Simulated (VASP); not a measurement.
MnO (rocksalt type), 2 atoms in the cell. It takes space group Fm-3m (No. 225, cubic). The conventional cell has a = 4.439 Å, b = 4.439 Å, c = 4.439 Å, α = 90.00°, β = 90.00°, γ = 90.00°. Within 2.9 Å of Mn (site symmetry m-3m) lie 6 O at 2.22 Å. Within 2.9 Å of O (site symmetry m-3m) lie 6 Mn at 2.22 Å. 

* Program: VASP 6.6.1
* Task: electric field gradients
* Functional: PBE
* Potentials or basis: VASP PAW PBE potentials, release 64 (Mn_pv, O)
* Cutoff: 520 eV
* k mesh: 13 × 13 × 13
* Occupations: fermi-dirac, width 0.05 eV
* Spin: collinear spin, ferromagnetic start
* Starting moments: [4.0, 0.0] μB
* Dipole correction: no
* Further INCAR settings: ALGO = Normal; EDIFF = 1e-08; NBANDS = 20

Potentials or basis: VASP PAW PBE potentials, release 64 (Mn_pv, O).

Command:

```console
$ cat potpaw_PBE.64/Mn_pv/POTCAR potpaw_PBE.64/O/POTCAR > POTCAR
$ mpirun -np 1 vasp_std > vasp.out
```

Hardware: 1 thread of Intel(R) Xeon(R) 6975P-C (Granite Rapids), with other jobs on the host.

Problem. How long does it take, and how much memory?

Solution. It took 27 s on 1 thread of Intel(R) Xeon(R) 6975P-C (Granite Rapids), with other jobs on the host, peak memory 0.18 GiB. Counts: scf iterations 17, k points 84.
